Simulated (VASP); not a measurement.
Ag (a cell with a defect), 15 atoms in the cell. The cell holds a defect, 15 atoms: a = 7.311 Å, b = 7.311 Å, c = 7.311 Å, α = 109.47°, β = 109.47°, γ = 109.47°. 

- Program: VASP 6.6.1
- Task: single point
- Functional: PBE
- Potentials or basis: VASP PAW PBE potentials, release 64 (Ag)
- Cutoff: 400 eV
- k mesh: 3 × 3 × 3
- Occupations: fermi-dirac, width 1 eV
- Spin: no spin polarisation
- Dipole correction: no
- Further INCAR settings: ALGO = Normal; EDIFF = 1e-06; NBANDS = 96

Potentials or basis: VASP PAW PBE potentials, release 64 (Ag).

Run with:

```bash
$ cat potpaw_PBE.64/Ag/POTCAR > POTCAR
$ mpirun -np 1 vasp_std > vasp.out
```

Hardware: 1 thread of Oxide Virtual Turin-like Processor, with other jobs on the host.

**Question.** Estimate the wall time of this run.

**Answer.** Wall time 5.3 min on 1 thread of Oxide Virtual Turin-like Processor (shared host), peak memory 0.39 GiB. Counts: scf iterations 13, k points 14.
